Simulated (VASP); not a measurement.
# NiO2 (R-3m) in VASP: a series of runs, part 2 of 2

VASP 6.6.1. Earlier steps stand in the parts before.

## Step 3: Single point, r2SCAN

This run uses another cell than the first one, of 15.44 Å³/atom.

POSCAR

```
NiO2
1.0
    1.3859340064      0.8001693717      6.9596153624
   -1.3859340064      0.8001693717      6.9596153624
    0.0000000000     -1.6003387434      6.9596153624
Ni O
1 2
Direct
    0.0000000000      0.0000000000      0.0000000000
    0.6216149294      0.6216149294      0.6216149294
    0.3783850706      0.3783850706      0.3783850706
```

INCAR.step1

```
  ALGO = Normal
  EDIFF = 1E-5
  ENCUT = 770
  GGA = PE
  GGA_COMPAT = False
  ISMEAR = 0
  LASPH = True
  LCHARG = False
  LREAL = False
  LWAVE = True
  NBANDS = 22
  NELM = 120
  PREC = Accurate
  SIGMA = 0.1
```

INCAR.step2

```
  ALGO = Normal
  EDIFF = 1E-6
  ENCUT = 770
  GGA_COMPAT = False
  ISIF = 2
  ISMEAR = 0
  ISTART = 1
  LASPH = True
  LCHARG = False
  LMIXTAU = True
  LREAL = False
  LWAVE = False
  METAGGA = R2SCAN
  NBANDS = 22
  NELM = 120
  PREC = Accurate
  SIGMA = 0.1
```

KPOINTS

```
k-points
0
Gamma
  6 6 6
```

Potentials or basis: VASP PAW PBE potentials, release 64 (Ni_sv_GW, O).

Run with:

```console
$ cat potpaw_PBE.64/Ni_sv_GW/POTCAR potpaw_PBE.64/O/POTCAR > POTCAR
$ cp INCAR.step1 INCAR
$ mpirun -np 1 vasp_std > vasp.out
$ cp INCAR.step2 INCAR
$ mpirun -np 1 vasp_std > vasp.out
```

OUTCAR:

```text
EDIFF = 1E-6
   ENCUT = 770
   ISIF = 2
   ISMEAR = 0
   ISTART = 1
   LASPH = True
   LREAL = False
   METAGGA = R2SCAN
   NELM = 120
   PREC = Accurate

 ion  position               nearest neighbor table
   1  0.000  0.000  0.000-   2 1.86   2 1.86   3 1.86   3 1.86   2 1.86   3 1.86
   2  0.622  0.622  0.622-   1 1.86   1 1.86   1 1.86
   3  0.378  0.378  0.378-   1 1.86   1 1.86   1 1.86

  LATTYP: Found a trigonal (rhomboedric) cell.
 ALAT       =     7.1412414947
 COS(alpha) =     0.9246700536

  Lattice vectors:

 A1 = (   1.3859340064,   0.8001693717,   6.9596153624)
 A2 = (  -1.3859340064,   0.8001693717,   6.9596153624)
 A3 = (   0.0000000000,  -1.6003387434,   6.9596153624)

Analysis of symmetry for initial positions (statically):
=====================================================================
 Subroutine PRICEL returns:
 Original cell was already a primitive cell.

 Routine SETGRP: Setting up the symmetry group for a
 trigonal (rhombohedral) supercell.

[... 165 lines left out ...]
  free energy    TOTEN  =       -27.54200986 eV

  energy without entropy =      -27.54200986  energy(sigma->0) =      -27.54200986

 E-fermi :  -1.4628     XC(G=0):  -8.4124

 val. band max:       -1.9363915910   @ k =   0.5000   0.5000   0.3333
 cond. band min:       0.0166470541   @ k =   0.5000   0.5000   0.1667
 fundamental gap:      1.9530386451
 Fermi energy:        -1.4627674357

 k-point     1 :       0.0000    0.0000    0.0000
  band No.  band energies     occupation
      1    -109.5918      2.00000
      2     -68.5424      2.00000
      3     -68.5424      2.00000
      4     -68.2995      2.00000
      5     -22.2718      2.00000
      6     -19.9014      2.00000
[... 589 lines left out ...]
     21      14.9248      0.00000
     22      15.3176      0.00000

 [... further k-points ...]

------------------------ aborting loop because EDIFF is reached ----------------------------------------

  FORCE on cell =-STRESS in cart. coord.  units (eV):
  Direction    XX          YY          ZZ          XY          YZ          ZX
  --------------------------------------------------------------------------------------
  -------------------------------------------------------------------------------------
  Total        0.2460558      0.2460558      0.0160918      0.0000000      0.0000000      0.0000000
  in kB        8.5130109      8.5130109      0.5567436      0.0000000      0.0000000      0.0000000
  external PRESSURE =       5.8609218 kB  Pullay stress =       0.0000000 kB

 VOLUME and BASIS-vectors are now :
 -----------------------------------------------------------------------------
  energy-cutoff  :      770.00
  volume of cell :       46.31
      direct lattice vectors                 reciprocal lattice vectors
     1.385934006  0.800169372  6.959615362     0.360767538  0.208289235  0.047895367
    -1.385934006  0.800169372  6.959615362    -0.360767538  0.208289235  0.047895367
     0.000000000 -1.600338743  6.959615362     0.000000000 -0.416578471  0.047895367

 POSITION                                       TOTAL-FORCE (eV/Angst)
 -----------------------------------------------------------------------------------
      0.00000      0.00000      0.00000         0.000000     -0.000000     -0.000000
      0.00000      0.00000     12.97860         0.000000      0.000000     -0.068119
      0.00000      0.00000      7.90024         0.000000     -0.000000      0.068119
 -----------------------------------------------------------------------------------
    total drift:                               -0.000000     -0.000000      0.000000

  FREE ENERGIE OF THE ION-ELECTRON SYSTEM (eV)
  ---------------------------------------------------
  free  energy   TOTEN  =       -27.5420098593 eV

  energy  without entropy=      -27.5420098593  energy(sigma->0) =      -27.54200986
```

It took 31 min on 1 thread of Intel Xeon Platinum 8375C at 2.90GHz (Ice Lake), shared host; peak memory 0.83 GiB.

What came out:

```yaml
Free_energy: -27.5420 eV
Pressure: 0.6 GPa
Largest_force: 0.068 eV/Å
Band_gap_on_the_k_mesh: 1.95 eV (least direct gap 2.21 eV)
```

Forces in eV/Å, atoms in the order of the input:
```
Ni   0.000  0.000  0.000
O    0.000  0.000 -0.068
O    0.000  0.000  0.068
```

Stress tensor (GPa, compression positive):
```
0.85 0.00 0.00
0.00 0.85 0.00
0.00 0.00 0.06
```

Levels at points of the mesh, in eV from the valence-band top:
| k point | band 12 | band 13 | band 14 | band 15 | band 16 | band 17 | band 18 | band 19 |
| --- | --- | --- | --- | --- | --- | --- | --- | --- |
| (0.00, 0.00, 0.00) | -1.01 | -0.67 | -0.67 | -0.10 | 3.01 | 3.01 | 8.17 | 11.77 |
| (0.50, 0.00, 0.00) | -1.79 | -1.57 | -1.50 | -0.92 | 2.32 | 2.90 | 13.51 | 13.89 |
| (0.50, 0.50, 0.00) | -1.79 | -1.57 | -1.49 | -0.93 | 2.32 | 2.90 | 13.66 | 14.32 |
| (0.50, 0.50, 0.50) | -1.06 | -0.67 | -0.67 | -0.09 | 3.01 | 3.01 | 8.90 | 9.90 |

Caveat: the k points lie up to 0.44 Å⁻¹ apart; the PAW data sets were made with another functional, which shifts forces and pressure a little; the run has no spin polarisation. Spin polarisation is off, so any magnetic state and its effect on volume and gap are missing.

## Step 4: Single point, r2SCAN

This run uses another cell than the first one, of 11.33 Å³/atom.

POSCAR

```
NiO2
1.0
    1.3868768575      0.8007137270      5.1011519625
   -1.3868768575      0.8007137270      5.1011519625
    0.0000000000     -1.6014274540      5.1011519625
Ni O
1 2
Direct
    0.0000000000      0.0000000000      0.0000000000
    0.6052080933      0.6052080933      0.6052080933
    0.3947919067      0.3947919067      0.3947919067
```

INCAR.step1

```
PREC     = Accurate       # precision mode
ENCUT    = 770            # plane-wave cutoff, eV
ISMEAR   = 0              # smearing method
SIGMA    = 0.02           # smearing width, eV
LREAL    = F              # projectors in reciprocal space
LASPH    = T              # aspherical terms in the spheres
NELM     = 120            # most SCF steps
NBANDS   = 22             # bands
GGA      = PE             # functional
ALGO     = Normal         # electronic algorithm
EDIFF    = 1E-5           # SCF threshold, eV
LWAVE    = T              # write WAVECAR
LCHARG   = F              # write CHGCAR
GGA_COMPAT= F
```

INCAR.step2

```
PREC     = Accurate       # precision mode
ENCUT    = 770            # plane-wave cutoff, eV
EDIFF    = 1E-6           # SCF threshold, eV
ISMEAR   = 0              # smearing method
SIGMA    = 0.02           # smearing width, eV
LREAL    = F              # projectors in reciprocal space
LASPH    = T              # aspherical terms in the spheres
NELM     = 120            # most SCF steps
ALGO     = Normal         # electronic algorithm
ISIF     = 2              # what is computed and relaxed
LWAVE    = F              # write WAVECAR
LCHARG   = F              # write CHGCAR
METAGGA  = R2SCAN         # meta-GGA
LMIXTAU  = T            
NBANDS   = 22             # bands
ISTART   = 1            
GGA_COMPAT= F
```

KPOINTS

```
regular mesh
0
Gamma
  12 12 12
```

Potentials or basis: VASP PAW PBE potentials, release 64 (Ni_sv_GW, O).

Run with:

```console
$ cat potpaw_PBE.64/Ni_sv_GW/POTCAR potpaw_PBE.64/O/POTCAR > POTCAR
$ cp INCAR.step1 INCAR
$ mpirun -np 1 vasp_std > vasp.out
$ cp INCAR.step2 INCAR
$ mpirun -np 1 vasp_std > vasp.out
```

OUTCAR:

```text
PREC = Accurate
   ENCUT = 770
   EDIFF = 1E-6
   ISMEAR = 0
   LREAL = F
   LASPH = T
   NELM = 120
   ISIF = 2
   METAGGA = R2SCAN
   ISTART = 1

 ion  position               nearest neighbor table
   1  0.000  0.000  0.000-   2 1.86   3 1.86   2 1.86   2 1.86   3 1.86   3 1.86
   2  0.605  0.605  0.605-   1 1.86   1 1.86   1 1.86
   3  0.395  0.395  0.395-   1 1.86   1 1.86   1 1.86

  LATTYP: Found a trigonal (rhomboedric) cell.
 ALAT       =     5.3466177379
[... 794 lines left out ...]

  FORCE on cell =-STRESS in cart. coord.  units (eV):
  Direction    XX          YY          ZZ          XY          YZ          ZX
  --------------------------------------------------------------------------------------
  -------------------------------------------------------------------------------------
  Total        0.1925372      0.1925372      0.0226131      0.0000000      0.0000000      0.0000000
  in kB        9.0759176      9.0759176      1.0659461      0.0000000      0.0000000      0.0000000
  external PRESSURE =       6.4059271 kB  Pullay stress =       0.0000000 kB

 VOLUME and BASIS-vectors are now :
 -----------------------------------------------------------------------------
  energy-cutoff  :      770.00
  volume of cell :       33.99
      direct lattice vectors                 reciprocal lattice vectors
     1.386876857  0.800713727  5.101151963     0.360522275  0.208147633  0.065344717
    -1.386876857  0.800713727  5.101151963    -0.360522275  0.208147633  0.065344717
     0.000000000 -1.601427454  5.101151963     0.000000000 -0.416295265  0.065344717

 POSITION                                       TOTAL-FORCE (eV/Angst)
 -----------------------------------------------------------------------------------
      0.00000      0.00000      0.00000        -0.000000     -0.000000      0.000000
      0.00000      0.00000      9.26178         0.000000      0.000000     -0.059372
      0.00000      0.00000      6.04168         0.000000     -0.000000      0.059372
 -----------------------------------------------------------------------------------
    total drift:                               -0.000000     -0.000000     -0.000000

  FREE ENERGIE OF THE ION-ELECTRON SYSTEM (eV)
  ---------------------------------------------------
  free  energy   TOTEN  =       -27.5511323736 eV

  energy  without entropy=      -27.5511323736  energy(sigma->0) =      -27.55113237
```

It took 40 min on 1 thread of Intel Xeon Platinum 8259CL at 2.50GHz (Skylake/Cascade Lake), shared host; peak memory 0.57 GiB.

What came out:

| Item | Value |
| --- | --- |
| Free energy | -27.5511 eV |
| Pressure | 0.6 GPa |
| Largest force | 0.059 eV/Å |
| Band gap on the k mesh | 1.60 eV (least direct gap 1.81 eV) |

Forces in eV/Å, atoms in the order of the input:
```
Ni   0.000  0.000  0.000
O    0.000  0.000 -0.059
O    0.000  0.000  0.059
```

Levels at points of the mesh, in eV from the valence-band top:
```csv
k point,band 12,band 13,band 14,band 15,band 16,band 17,band 18,band 19
"(0.00, 0.00, 0.00)",-0.82,-0.82,-0.79,-0.35,2.87,2.87,8.47,12.42
"(0.50, 0.00, 0.00)",-1.94,-1.76,-1.70,-1.04,2.26,2.74,13.19,13.57
"(0.50, 0.50, 0.00)",-1.94,-1.72,-1.50,-1.09,2.08,2.77,13.47,14.19
"(0.50, 0.50, 0.50)",-1.54,-0.80,-0.80,-0.11,2.85,2.85,10.25,10.82
```

Caveat: the PAW data sets were made with another functional, which shifts forces and pressure a little; the run has no spin polarisation. Spin polarisation is off, so any magnetic state and its effect on volume and gap are missing.
